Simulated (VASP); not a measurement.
# B16P17 (a cell with a defect) in VASP: relaxation of the atoms with PBE

Aim: the relaxation of the atoms of B16P17 (a cell with a defect) with PBE.

All numbers are computed with VASP 6.6.1; they aren't measurements. Logs are shortened: lines on timing, memory, paths and dates and some standing lists are left out, and cuts for length are marked.

### 1 The cell of the first run

The cell holds a defect, 33 atoms: a = 7.878 Å, b = 7.878 Å, c = 7.878 Å, α = 109.47°, β = 109.47°, γ = 109.47°.

### 2 Relaxation of the atoms, PBE (with an interstitial atom)

The input, INCAR:

```
SYSTEM = B16P17
PREC = Accurate
ENCUT = 520
EDIFF = 1E-6
ISMEAR = 0
SIGMA = 0.01
LREAL = Auto
LASPH = .TRUE.
NELM = 80
ALGO = Normal
ISIF = 2
LWAVE = .FALSE.
LCHARG = .FALSE.
GGA = PE
IBRION = 2
NSW = 65
EDIFFG = -0.025
NELECT = 132.0
KPAR = 2
```

The input, KPOINTS:

```
Automatic mesh
0
Gamma
  2 2 2
  0.5 0.5 0.5
```

The input, POSCAR:

```
B16P17
1.0
   -4.5481928018     -4.5481928018     -4.5481928018
   -4.5481928018      4.5481928018      4.5481928018
    4.5481928018      4.5481928018     -4.5481928018
B P
16 17
Direct
    0.4936666336      0.2498857796      0.2455201796
    0.2559329212      0.2604232805      0.5032769645
    0.0054253839      0.2491415974      0.7559114881
    0.5468139388      0.7650978565      0.7435073766
    0.5109534332      0.5226511562      0.0125982067
    0.2604318746      0.5059769711      0.2623063023
   -0.0286227830      0.4632919259      0.4781285837
    0.7521731058      0.5037930687      0.7571747222
    0.7639645747      0.2660683874      1.0079272879
    0.5109707606      0.0091475936      0.5015157056
    0.2773772376      0.0486563562      0.7561513927
    0.2372174757      0.7382498832      0.0317227171
    1.0053560425      0.7601999459      0.2693934030
    0.7614568112      0.7534385350      0.5018417654
    0.0205605885      0.0079208863      0.0120288549
    0.7544914627     -0.0000213744      0.2502550251
    0.5031176505      0.0016275032      0.2413508321
    0.2626142953      0.0154877379      0.5011691938
    0.0146869869      0.0006270794      0.7563215882
    0.5047013012      0.5102793967      0.7560512496
    0.5244613299      0.2867339492      0.0190902709
    0.2581630577      0.2577071333      0.2572704399
   -0.0011001447      0.2395076457      0.5000553440
    0.7582280092      0.2560116190      0.7555261913
    0.7791365937      0.0144885053      0.0156135153
    0.5175076701      0.7598072885      0.4984112716
    0.1173630003      0.6855942816      0.7518667403
    0.2537403942      0.4971897033      0.0106626216
    0.0116248288      0.5099327572      0.2633650526
    0.7376876210      0.4930746360      0.4944499424
   -0.0022187723      0.7539846948      0.0214491641
    0.7581719045      0.7594434613      0.2589798080
    0.4001478675     -0.1130128850     -0.1772610816
```

Potentials or basis: VASP PAW PBE potentials, release 64 (B, P).

Command:

```sh
$ cat potpaw_PBE.64/B/POTCAR potpaw_PBE.64/P/POTCAR > POTCAR
$ mpirun -np 4 vasp_std > vasp.out
```

OUTCAR:

```text
SYSTEM = B16P17
   PREC = Accurate
   ENCUT = 520
   EDIFF = 1E-6
   ISMEAR = 0
   LREAL = Auto
   LASPH = .TRUE.
   NELM = 80
   ISIF = 2
   GGA = PE
   IBRION = 2
   NSW = 65
   EDIFFG = -0.025
   NELECT = 132.0

 ion  position               nearest neighbor table
   1  0.494  0.250  0.246-  22 1.91  30 1.93  17 1.97  21 1.98
   2  0.256  0.260  0.503-  22 1.94  18 1.94  23 1.97  20 1.97
   3  0.005  0.249  0.756-  24 1.97  28 1.97  23 1.97  19 1.98
   4  0.547  0.765  0.744-  26 1.85  33 1.86  20 1.96  25 2.00
   5  0.511  0.523  0.013-  21 1.91  32 1.92  28 1.96  20 1.97
   6  0.260  0.506  0.262-  22 1.94  28 1.94  26 1.97  29 1.97
[... 8 lines left out ...]
  15  0.021  0.008  0.012-  22 1.93  25 1.93  31 1.98  19 1.98
  16  0.754  1.000  0.250-  23 1.93  32 1.93  25 1.96  17 1.96
  17  0.503  0.002  0.241-  16 1.96   1 1.97  12 1.98  10 2.01  33 2.84
  18  0.263  0.015  0.501-  11 1.89   2 1.94  13 1.96  10 1.97
  19  0.015  0.001  0.756-  11 1.98  15 1.98  14 1.98   3 1.98  27 2.85
  20  0.505  0.510  0.756-   8 1.96   4 1.96   2 1.97   5 1.97
  21  0.524  0.287  0.019-   5 1.91  11 1.97   9 1.97   1 1.98  33 2.64
  22  0.258  0.258  0.257-   1 1.91  15 1.93   6 1.94   2 1.94
  23  0.999  0.240  0.500-   7 1.90  16 1.93   2 1.97   3 1.97
  24  0.758  0.256  0.756-   9 1.95   8 1.96   3 1.97  10 1.97
  25  0.779  0.014  0.016-  15 1.93  16 1.96   4 2.00   9 2.04  33 2.49
  26  0.518  0.760  0.498-   4 1.85  14 1.93   6 1.97  10 1.97
  27  0.117  0.686  0.752-   7 1.88  12 1.91  33 2.00  30 2.50  31 2.57  19 2.85
  28  0.254  0.497  0.011-  12 1.90   6 1.94   5 1.96   3 1.97
  29  0.012  0.510  0.263-   7 1.95   9 1.96   6 1.97  13 1.97
  30  0.738  0.493  0.494-   1 1.93   7 1.97  14 1.98   8 2.01  27 2.50
  31  0.998  0.754  0.021-  12 1.91  13 1.92  15 1.98   8 2.00  27 2.57
  32  0.758  0.759  0.259-  13 1.92   5 1.92  14 1.92  16 1.93
  33  0.400  0.887  0.823-   4 1.86  11 1.94  27 2.00  25 2.49  21 2.64  17 2.84

  LATTYP: Found a body centered cubic cell.
 ALAT       =     9.0963856036

  Lattice vectors:

 A1 = (  -4.5481928018,  -4.5481928018,  -4.5481928018)
 A2 = (  -4.5481928018,   4.5481928018,   4.5481928018)
 A3 = (   4.5481928018,   4.5481928018,  -4.5481928018)

Analysis of symmetry for initial positions (statically):
=====================================================================
 Subroutine PRICEL returns:
 Original cell was already a primitive cell.

 Routine SETGRP: Setting up the symmetry group for a
 body centered cubic supercell.

 Subroutine GETGRP returns: Found  1 space group operations
 (whereof  1 operations were pure point group operations)
 out of a pool of 48 trial point group operations.

The static configuration has the point symmetry C_1 .

Analysis of symmetry for dynamics (positions and initial velocities):
=====================================================================
 Subroutine PRICEL returns:
 Original cell was already a primitive cell.

 Routine SETGRP: Setting up the symmetry group for a
 body centered cubic supercell.

 Subroutine GETGRP returns: Found  1 space group operations
 (whereof  1 operations were pure point group operations)
 out of a pool of 48 trial point group operations.

The dynamic configuration has the point symmetry C_1 .

 Subroutine INISYM returns: Found  1 space group operations
 (whereof  1 operations are pure point group operations),
 and found     1 'primitive' translations

----------------------------------------------------------------------------------------

                                     Primitive cell

  volume of cell :     376.3367

  direct lattice vectors                    reciprocal lattice vectors
    -4.548192802 -4.548192802 -4.548192802    -0.109933774  0.000000000 -0.109933774
    -4.548192802  4.548192802  4.548192802    -0.109933774  0.109933774  0.000000000
     4.548192802  4.548192802 -4.548192802     0.000000000  0.109933774 -0.109933774

  length of vectors
     7.877701015  7.877701015  7.877701015     0.155469834  0.155469834  0.155469834

  position of ions in fractional coordinates (direct lattice)
     0.493666634  0.249885780  0.245520180
     0.255932921  0.260423280  0.503276965
     0.005425384  0.249141597  0.755911488
     0.546813939  0.765097856  0.743507377
     0.510953433  0.522651156  0.012598207
     0.260431875  0.505976971  0.262306302
[... 25 lines left out ...]
     0.758171905  0.759443461  0.258979808
     0.400147868  0.886987115  0.822738918

  ion indices of the primitive-cell ions
[... 55 lines left out ...]

 Subroutine IBZKPT returns following result:
 ===========================================

 Found      4 irreducible k-points:

 Following reciprocal coordinates:
            Coordinates               Weight
  0.250000  0.250000  0.250000      2.000000
 -0.250000  0.250000  0.250000      2.000000
  0.250000 -0.250000  0.250000      2.000000
  0.250000  0.250000 -0.250000      2.000000
   k-points           NKPTS =      4   k-points in BZ     NKDIM =      4   number of bands    NBANDS=     84
   number of dos      NEDOS =    301   number of ions     NIONS =     33
   total plane-waves  NPLWV = 216000
   dimension x,y,z NGX =    60 NGY =   60 NGZ =   60
   dimension x,y,z NGXF=   120 NGYF=  120 NGZF=  120
   ions per type =              16  17
   NGX,Y,Z   is equivalent  to a cutoff of  12.66, 12.66, 12.66 a.u.
   NGXF,Y,Z  is equivalent  to a cutoff of  25.32, 25.32, 25.32 a.u.
 SYSTEM =  B16P17
   PREC   = accura    normal or accurate (medium, high low for compatibility)
   ISTART =      0    job   : 0-new  1-cont  2-samecut
   ICHARG =      2    charge: 1-file 2-atom 10-const
   ISPIN  =      1    spin polarized calculation?
   LNONCOLLINEAR =      F non collinear calculations
   LSORBIT =      F    spin-orbit coupling
   LASPH  =      T    aspherical Exc in radial PAW
   ENCUT  =  520.0 eV  38.22 Ry    6.18 a.u.  14.65 14.65 14.65*2*pi/ulx,y,z
   NELM   =     80;   NELMIN=  2; NELMDL= -5     # of ELM steps
   EDIFF  = 0.1E-05   stopping-criterion for ELM
   LREAL  =      T    real-space projection
   EDIFFG = -.3E-01   stopping-criterion for IOM
   NSW    =     65    number of steps for IOM
   IBRION =      2    ionic relax: 0-MD 1-quasi-New 2-CG
   NFREE  =      1    steps in history (QN), initial steepest desc. (CG)
   ISIF   =      2    stress and relaxation
   ISYM   =      2    0-nonsym 1-usesym 2-fastsym
   POTIM  = 0.5000    time-step for ionic-motion
   TEBEG  =    0.0;   TEEND  =   0.0 temperature during run
   PSTRESS=    0.0 pullay stress
   NELECT =     132.0000    total number of electrons
   NUPDOWN=      -1.0000    fix difference up-down
   EMIN   =  10.00;   EMAX   =-10.00  energy-range for DOS
   EFERMI =   0.00;   METHOD = LEGACY
   ISMEAR =     0;   SIGMA  =   0.01  broadening in eV -4-tet -1-fermi 0-gaus
   EFERMI_NEDOS =   21; number of points for ismear=-14 and -15
   IALGO  =     38    algorithm
   IMIX   =      4    mixing-type and parameters
     AMIX     =   0.40;   BMIX     =  1.00
     AMIX_MAG =   1.60;   BMIX_MAG =  1.00
  volume/ion in A,a.u.               =      11.40        76.96
  Fermi-wavevector in a.u.,A,eV,Ry     =   1.154535  2.181756 18.135915  1.332952
  Thomas-Fermi vector in A             =   2.291171
   LORBIT       =      0    0 simple, 1 ext, 2 COOP (PROOUT), +10 PAW based schemes
   GGA     = PE    functional components
   LHFCALC =     F    Hartree Fock is set to
   AEXX    =    0.0000 exact exchange contribution
   IVDW    =     0    specifies the selected vdW correction
   LEPSILON=     F    determine dielectric tensor
   LRPA    =     F    only Hartree local field effects (RPA)
 conjugate gradient relaxation of ions
 non-spin polarized calculation
 Gauss-broadening in eV      SIGMA  =   0.01
  energy-cutoff  :      520.00
  volume of cell :      376.34
 maximum number of plane-waves:     10168
 NGX is ok and might be reduce to    60

--------------------------------------- Ionic step        1  -------------------------------------------

 number of electron     132.0000001 magnetization

 Free energy of the ion-electron system (eV)
  ---------------------------------------------------
  ext. energy  EPLUGINS =         0.00000000
  ---------------------------------------------------
  free energy    TOTEN  =      -212.85319600 eV

  energy without entropy =     -212.85236298  energy(sigma->0) =     -212.85277949

------------------------ aborting loop because EDIFF is reached ----------------------------------------

  FORCE on cell =-STRESS in cart. coord.  units (eV):
  Direction    XX          YY          ZZ          XY          YZ          ZX
  --------------------------------------------------------------------------------------
  -------------------------------------------------------------------------------------
  Total       17.6092091      4.5662463     -0.1094862      1.9103852      0.0138360      1.4837851
  in kB       74.9676406     19.4398687     -0.4661153      8.1330778      0.0589039      6.3169144
  external PRESSURE =      31.3137980 kB  Pullay stress =       0.0000000 kB
[... 182 lines left out ...]
  FREE ENERGIE OF THE ION-ELECTRON SYSTEM (eV)
  ---------------------------------------------------
  free  energy   TOTEN  =      -213.0046935426 eV

  energy  without entropy=     -213.0046921691  energy(sigma->0) =     -213.00469286

[... ionic steps 4 to 49 ...]

--------------------------------------- Ionic step       50  -------------------------------------------

 number of electron     132.0000000 magnetization

------------------------ aborting loop because EDIFF is reached ----------------------------------------
[... 129 lines left out ...]
--------------------------------------- Ionic step       52  -------------------------------------------

 number of electron     132.0000000 magnetization

 Free energy of the ion-electron system (eV)
  ---------------------------------------------------
  ext. energy  EPLUGINS =         0.00000000
  ---------------------------------------------------
  free energy    TOTEN  =      -213.10683571 eV

  energy without entropy =     -213.10683571  energy(sigma->0) =     -213.10683571

 E-fermi :   7.9069     XC(G=0): -11.0328

 val. band max:        7.8358969828   @ k =   0.2500   0.2500   0.2500
 cond. band min:       7.9862929458   @ k =   0.2500   0.2500  -0.2500
 fundamental gap:      0.1503959630
 Fermi energy:         7.9068940396

 k-point     1 :       0.2500    0.2500    0.2500
  band No.  band energies     occupation
      1      -7.4915      2.00000
      2      -6.8839      2.00000
      3      -6.7142      2.00000
      4      -6.7033      2.00000
      5      -4.8324      2.00000
      6      -4.6227      2.00000
[... 313 lines left out ...]
     77      11.3396      0.00000
     78      11.3692      0.00000
 [bands above 78 left out]

------------------------ aborting loop because EDIFF is reached ----------------------------------------

  FORCE on cell =-STRESS in cart. coord.  units (eV):
  Direction    XX          YY          ZZ          XY          YZ          ZX
  --------------------------------------------------------------------------------------
  -------------------------------------------------------------------------------------
  Total       20.9839853      1.5627246      1.7194361      0.0188239      0.0024607      0.3212984
  in kB       89.3350665      6.6529832      7.3201507      0.0801388      0.0104761      1.3678629
  external PRESSURE =      34.4360668 kB  Pullay stress =       0.0000000 kB
[... 48 lines left out ...]
  FREE ENERGIE OF THE ION-ELECTRON SYSTEM (eV)
  ---------------------------------------------------
  free  energy   TOTEN  =      -213.1068357072 eV

  energy  without entropy=     -213.1068357072  energy(sigma->0) =     -213.10683571

 reached required accuracy - stopping structural energy minimisation
```

It took 34 min on 4 MPI ranks of AMD EPYC 7R13 (Zen 3), shared host; peak memory 0.35 GiB.

Results:

- Free energy: -213.1068 eV
- Energy gained by relaxing: 7.7 meV/atom
- Ionic steps: 52
- Largest force after relaxing: 0.021 eV/Å

Forces on the atoms (eV/Å):
```
B    0.005 -0.002 -0.006
B    0.003  0.004  0.004
B    0.002 -0.003  0.002
B   -0.005 -0.001  0.008
B   -0.008  0.004 -0.001
B   -0.004  0.004 -0.001
B    0.008  0.003  0.000
B   -0.001  0.002 -0.005
B   -0.001  0.000  0.006
B    0.003 -0.005  0.000
B   -0.004  0.005  0.009
B    0.006  0.006  0.000
B    0.008 -0.001 -0.004
B   -0.007 -0.006 -0.004
B    0.000 -0.001 -0.001
B    0.004 -0.005  0.005
P   -0.001 -0.005 -0.003
P    0.004  0.000  0.005
P   -0.003 -0.004 -0.002
P   -0.004  0.001  0.003
P   -0.004  0.007  0.002
P    0.000 -0.002 -0.001
P    0.005 -0.002  0.008
P    0.002  0.000  0.002
P    0.000  0.003  0.004
P   -0.005 -0.002 -0.010
P    0.004 -0.011 -0.003
P   -0.001  0.001  0.002
P    0.004 -0.001 -0.002
P   -0.001  0.002 -0.001
P    0.008  0.003 -0.008
P   -0.001  0.000  0.002
P   -0.017  0.008 -0.010
```

Step by step:
```csv
step,energy change (eV),largest force (eV/Å),pressure (GPa)
1,0.0000,1.5774,3.13
3,-0.1515,0.5001,3.20
5,-0.1834,0.3513,3.25
7,-0.1998,0.3477,3.34
9,-0.2078,0.1183,3.30
11,-0.2119,0.0836,3.32
13,-0.2133,0.0588,3.32
15,-0.2140,0.0415,3.33
17,-0.2144,0.0453,3.34
19,-0.2149,0.0979,3.36
21,-0.2154,0.0919,3.36
23,-0.2192,0.1694,3.36
25,-0.2187,0.3119,3.36
27,-0.2263,0.2617,3.36
29,-0.2268,0.2612,3.36
31,-0.2272,0.2573,3.36
33,-0.2304,0.2188,3.37
35,-0.2377,0.1688,3.39
37,-0.2382,0.2280,3.40
39,-0.2454,0.1884,3.38
41,-0.2462,0.2969,3.37
43,-0.2502,0.1152,3.43
45,-0.2519,0.0642,3.42
47,-0.2527,0.0518,3.43
49,-0.2531,0.0491,3.43
51,-0.2535,0.0275,3.44
52,-0.2536,0.0213,3.44
```

Final structure:
```yaml
crystal:
  lattice:
    - [-4.54819, -4.54819, -4.54819]
    - [-4.54819, 4.54819, 4.54819]
    - [4.54819, 4.54819, -4.54819]
  atoms:
    - { symbol: B, position: [0.49523, 0.24957, 0.24535] }
    - { symbol: B, position: [0.25570, 0.26410, 0.50309] }
    - { symbol: B, position: [0.00594, 0.25052, 0.75734] }
    - { symbol: B, position: [0.55190, 0.76973, 0.75610] }
    - { symbol: B, position: [0.51056, 0.52095, 0.01252] }
    - { symbol: B, position: [0.26167, 0.50694, 0.26613] }
    - { symbol: B, position: [0.96560, 0.46263, 0.47679] }
    - { symbol: B, position: [0.75231, 0.50440, 0.75740] }
    - { symbol: B, position: [0.76531, 0.26449, 0.01085] }
    - { symbol: B, position: [0.51168, 0.01080, 0.50311] }
    - { symbol: B, position: [0.27604, 0.05367, 0.75614] }
    - { symbol: B, position: [0.24302, 0.74017, 0.03634] }
    - { symbol: B, position: [0.00676, 0.76125, 0.26949] }
    - { symbol: B, position: [0.76363, 0.75400, 0.50329] }
    - { symbol: B, position: [0.02066, 0.00901, 0.01224] }
    - { symbol: B, position: [0.75374, 0.99910, 0.24888] }
    - { symbol: P, position: [0.50396, 0.00299, 0.24750] }
    - { symbol: P, position: [0.26270, 0.01985, 0.49934] }
    - { symbol: P, position: [0.01374, 0.00227, 0.75724] }
    - { symbol: P, position: [0.50469, 0.51091, 0.75734] }
    - { symbol: P, position: [0.52002, 0.28013, 0.01531] }
    - { symbol: P, position: [0.25821, 0.25816, 0.25731] }
    - { symbol: P, position: [0.99842, 0.23983, 0.50032] }
    - { symbol: P, position: [0.75890, 0.25729, 0.75704] }
    - { symbol: P, position: [0.77972, 0.01807, 0.01512] }
    - { symbol: P, position: [0.51927, 0.76086, 0.49957] }
    - { symbol: P, position: [0.12911, 0.67061, 0.75607] }
    - { symbol: P, position: [0.25488, 0.49611, 0.01468] }
    - { symbol: P, position: [0.01285, 0.51190, 0.26523] }
    - { symbol: P, position: [0.73618, 0.49313, 0.49497] }
    - { symbol: P, position: [0.99794, 0.75516, 0.01975] }
    - { symbol: P, position: [0.75853, 0.75943, 0.25894] }
    - { symbol: P, position: [0.37733, 0.87437, 0.78283] }
```

Caveat: the k points lie up to 0.49 Å⁻¹ apart; the cell carries a net charge on a neutralising background, which shifts energy and pressure; the cell differs from its parent crystal (with an interstitial atom); the cell is charged against a uniform background, so pressure and absolute levels hang on convention.
